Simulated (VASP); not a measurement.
Set up this calculation in VASP 6.6.1, as the native input.

| Item | Value |
| --- | --- |
| Task | single point |
| Functional | PBE |
| Potentials or basis | VASP PAW PBE potentials, release 64 (Hf_pv, C) |
| Cutoff | 520 eV |
| k mesh | 2 × 2 × 2, shifted |
| Occupations | fermi-dirac, width 0.05 eV |
| Spin | no spin polarisation |
| Dipole correction | no |
| Further INCAR settings | LREAL = Auto; ALGO = Normal; EDIFF = 1e-06; NBANDS = 70; ISYM = -1 |

The structure of HfC lies in POSCAR:

```
HfC
1.0
   -4.6654486185      4.6654486185      0.0000000000
   -4.6654486185      0.0000000000      4.6654486185
    0.0000000000      4.6654486185      4.6654486185
Hf C
8 8
Direct
    0.7581373817      0.7441260817      0.7499589613
    0.2374731972      0.7576525408      0.7568624775
    0.7459814231      0.2498415684      0.7532004502
    0.7554452504      0.7396626310      0.2535005948
    0.2475755483      0.2551338783      0.7444343050
    0.2593769858      0.7454258496      0.2447571699
    0.7545512314      0.2525512756      0.2446512851
    0.2414578087      0.2558703562      0.2546801170
    0.0008365755     -0.0067041784      0.0012734038
    0.5024685066     -0.0064778336      0.0052138609
    0.0003435897      0.4991434244     -0.0067238979
    0.0020037730      0.0007417293      0.4911685215
    0.4977170879      0.5156546983     -0.0267488746
    0.5069441748      0.0070852779      0.5025651747
    0.0003202264      0.4853874054      0.5048273366
    0.4893812336      0.5012444014      0.4980316343
```

This cell differs from its parent crystal: dynamics (nve) at 450 K, volume x 1.01, from the last frame before.

One way to write it, as run:

INCAR

```
PREC = Accurate
ENCUT = 520
EDIFF = 1E-6
ISMEAR = -1
SIGMA = 0.05
LREAL = Auto
LASPH = T
NELM = 120
ALGO = Normal
ISIF = 2
LWAVE = F
LCHARG = F
GGA = PE
NBANDS = 70
GGA_COMPAT = F
ISYM = -1
```

KPOINTS

```
explicit points
4
Reciprocal
  0.25000000   0.25000000   0.25000000 2
  0.25000000   0.25000000   0.75000000 2
  0.25000000   0.75000000   0.25000000 2
  0.25000000   0.75000000   0.75000000 2
```

Potentials or basis: VASP PAW PBE potentials, release 64 (Hf_pv, C).

Command:

```bash
$ cat potpaw_PBE.64/Hf_pv/POTCAR potpaw_PBE.64/C/POTCAR > POTCAR
$ mpirun -np 1 vasp_std > vasp.out
```

Results of the run:

| Quantity | Value |
| --- | --- |
| Pressure | -1.6 GPa |
| Largest force | 1.841 eV/Å |
| Band gap on the k mesh | 0.55 eV |

Caveat: the atoms stand as in a frame of molecular dynamics; spin-orbit coupling is left out, which moves the levels of the heavy elements; a shifted mesh leaves out Γ, where band edges can lie; forces of over 1 eV/Å act on the atoms, so gaps and moduli don't describe the material at rest.

It took 3.5 min on 1 thread of AMD EPYC 7R43 64-Core Processor (Zen 3), with other jobs on the host, peak memory 0.32 GiB.
